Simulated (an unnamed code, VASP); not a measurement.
## Two plane-wave programs on Ti2C

INCAR

```
SYSTEM = Ti2C
PREC = Accurate
ENCUT = 520
EDIFF = 1E-8
ISMEAR = -1
SIGMA = 0.15
LREAL = .False.
LASPH = .True.
NELM = 100
ALGO = Normal
ISIF = 2
LWAVE = .False.
LCHARG = .False.
GGA = PS
LEFG = .True.
NBANDS = 68
```

Contents of KPOINTS:

```
Automatic mesh
0
Gamma
  8 8 8
  0 0 0
```

The input POSCAR:

```
Ti2C
1.0
    0.0000000000      4.2731523075      4.2731523075
    4.2731523075      0.0000000000      4.2731523075
    4.2731523075      4.2731523075      0.0000000000
Ti C
8 4
Direct
    0.8584716402      0.3805094533      0.3805094533
    0.3805094533      0.3805094533      0.3805094533
    0.3805094533      0.3805094533      0.8584716402
    0.8694905467      0.3915283598      0.8694905467
    0.8694905467      0.8694905467      0.8694905467
    0.3915283598      0.8694905467      0.8694905467
    0.8694905467      0.8694905467      0.3915283598
    0.3805094533      0.8584716402      0.3805094533
    0.6250000000      0.6250000000      0.6250000000
    0.1250000000      0.6250000000      0.6250000000
    0.6250000000      0.6250000000      0.1250000000
    0.6250000000      0.1250000000      0.6250000000
```

Input for the unnamed code:

```yaml
crystal:
  lattice:
    - [0.0, 4.2731523075, 4.2731523075]
    - [4.2731523075, 0.0, 4.2731523075]
    - [4.2731523075, 4.2731523075, 0.0]
  atoms:
    - { symbol: Ti, position: [0.8584716402, 0.3805094533, 0.3805094533] }
    - { symbol: Ti, position: [0.3805094533, 0.3805094533, 0.3805094533] }
    - { symbol: Ti, position: [0.3805094533, 0.3805094533, 0.8584716402] }
    - { symbol: Ti, position: [0.8694905467, 0.3915283598, 0.8694905467] }
    - { symbol: Ti, position: [0.8694905467, 0.8694905467, 0.8694905467] }
    - { symbol: Ti, position: [0.3915283598, 0.8694905467, 0.8694905467] }
    - { symbol: Ti, position: [0.8694905467, 0.8694905467, 0.3915283598] }
    - { symbol: Ti, position: [0.3805094533, 0.8584716402, 0.3805094533] }
    - { symbol: C, position: [0.625, 0.625, 0.625] }
    - { symbol: C, position: [0.125, 0.625, 0.625] }
    - { symbol: C, position: [0.625, 0.625, 0.125] }
    - { symbol: C, position: [0.625, 0.125, 0.625] }
basis:
  ecutwfc: 420
kpoints:
  mp_grid: { grid: [8, 8, 8] }
hamiltonian:
  xc: pbesol
scf:
  occupations: { method: fermi_dirac, width: 0.15 }
output:
  forces: true
  stress: true
  eigenvalues: true
  efg: {}
checkpoint:
  read: start.run
  write: ck
  compress: false
  write_wavefunctions: false
  write_every: 100000
```

Alike in both runs: task electric field gradients; functional PBEsol; k mesh 8 × 8 × 8; occupations fermi-dirac, width 0.15 eV; no spin polarisation.

```csv
,VASP,unnamed code
version,VASP 6.6.1,unnamed code
potentials or method,"VASP PAW PBE potentials, release 64 (Ti_sv, C)","scalar-relativistic, plane waves, PAW"
plane-wave cutoff (eV),520,420
valence electrons in the cell,112,112
```

The unnamed code gave:

| Property | Result |
| --- | --- |
| gap on the k mesh at the Fermi level (eV) | none |
| pressure (GPa) | 0.0 |
| rms of the force components (eV/Å) | 0.001 |
| size of Vzz on the site where it differs most (V/Å²) | 4.3 |

Q: What did VASP give for the same quantities?

A: gap on the k mesh at the Fermi level (eV): none; pressure (GPa): 0.1; rms of the force components (eV/Å): 0.013; size of Vzz on the site where it differs most (V/Å²): 4.6.

VASP's potentials were made for PBE, not for PBEsol. Atom by atom the forces differ by 0.012 eV/Å (rms over components). A gap of «none» marks a metal or a gap that the smearing closes. The functional is the same, so the differences come from potentials, cutoffs and numerics.

How long it took:

- unnamed code: 11 s of wall time on 4 threads of an Intel Xeon Platinum 8259CL (Skylake/Cascade Lake), started by `dft run input.yaml --threads 4 --pin off --max-ram 12288MiB --backend cpu --events-out ev --progress --plain --runs-dir out`.

Each run was timed once on a host shared with other jobs, which can slow it. A time includes anything else that the run computed. The unnamed code was a development build. These times show the scale of the cost.
